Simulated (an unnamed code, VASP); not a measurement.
**SiO2 in VASP and in the unnamed code**

Contents of INCAR:

```
SYSTEM = SiO2
PREC = Accurate
ENCUT = 600
EDIFF = 1E-6
ISMEAR = 0
SIGMA = 0.05
LREAL = .FALSE.
LASPH = .TRUE.
NELM = 120
ALGO = Normal
ISIF = 2
LWAVE = .FALSE.
LCHARG = .FALSE.
GGA = PE
NBANDS = 34
GGA_COMPAT = .FALSE.
```

The input KPOINTS:

```
regular mesh
0
G
  6 6 4
  0 0 0
```

POSCAR

```
SiO2
1.0
    5.0216032327      0.0000000000      0.0000000000
   -2.5108016163      4.3488359672      0.0000000000
    0.0000000000      0.0000000000      5.5097042161
Si O
3 6
Direct
    0.4725873379     -0.0092310263      0.3360743953
   -0.0059826603      0.4797550278      0.6610155309
    0.5317460158      0.5284976498      0.0029100738
    0.4149095370      0.2335378108      0.1838866564
    0.7113056690      0.1528415554      0.5619741598
    0.8577327370      0.6128630749      0.8702948954
    0.2670453864      0.4386870115      0.7906498815
    0.1418080397      0.7268188423      0.4401459220
    0.6100938604      0.8369691202      0.1530484849
```

Input for the unnamed code:

```yaml
crystal:
  lattice:
    - [5.0216032327, 0.0, 0.0]
    - [-2.5108016163, 4.3488359672, 0.0]
    - [0.0, 0.0, 5.5097042161]
  atoms:
    - { symbol: Si, position: [0.4725873379, -0.0092310263, 0.3360743953] }
    - { symbol: Si, position: [-0.0059826603, 0.4797550278, 0.6610155309] }
    - { symbol: Si, position: [0.5317460158, 0.5284976498, 0.0029100738] }
    - { symbol: O, position: [0.414909537, 0.2335378108, 0.1838866564] }
    - { symbol: O, position: [0.711305669, 0.1528415554, 0.5619741598] }
    - { symbol: O, position: [0.857732737, 0.6128630749, 0.8702948954] }
    - { symbol: O, position: [0.2670453864, 0.4386870115, 0.7906498815] }
    - { symbol: O, position: [0.1418080397, 0.7268188423, 0.440145922] }
    - { symbol: O, position: [0.6100938604, 0.8369691202, 0.1530484849] }
basis:
  ecutwfc: 520.0
kpoints:
  mp_grid: { grid: [6, 6, 4] }
hamiltonian:
  xc: pbe
  pseudopotentials: { kind: paw, paw: { folder: soft_1 } }
scf:
  occupations: { method: gaussian, width: 0.05 }
output:
  forces: true
  stress: true
  eigenvalues: true
```

Change from the starting cell: mode 4 frozen in at -0.197 Å and mode 17 at -0.025 Å (largest displacements).

Alike in both runs: task single point; functional PBE; k mesh 6 × 6 × 4; occupations gaussian, width 0.05 eV; no spin polarisation.

```csv
,VASP,unnamed code
version,VASP 6.6.1,unnamed code
potentials or method,"VASP PAW PBE potentials, release 64 (Si, O)","scalar-relativistic, plane waves, PAW"
plane-wave cutoff (eV),600,520
valence electrons in the cell,48,48
```

|  | VASP | unnamed code | unnamed code less VASP |
| --- | --- | --- | --- |
| gap on the k mesh at the Fermi level (eV) | 5.50 | 5.51 | +0.006 |
| least direct gap on the mesh (eV) | 5.68 | 5.68 | +0.003 |
| pressure (GPa) | -1.9 | -1.7 | +0.18 |
| traceless stress, the component that is largest in VASP (GPa) | -2.33 | -2.28 | +0.055 |
| rms of the force components (eV/Å) | 0.307 | 0.304 | -0.0025 |

Atom by atom the forces differ by 0.008 eV/Å (rms over components).

Time and hardware:

|  | VASP | unnamed code |
| --- | --- | --- |
| wall time | not given | 35 s |
| run on | 1 core | 2 threads |
| processor | virtual AMD Turin | Arm Neoverse N1 |
| launch command | `mpirun -np 1 vasp_std > vasp.out` | `dft run input.yaml --threads 2 --pin off --max-ram 4096MiB --backend cpu --events-out ev --progress --plain --runs-dir out` |

Each run was timed once on a shared host, so it is rough. A time includes anything else that the run computed. The unnamed code was a development build. These times show the scale of the cost.
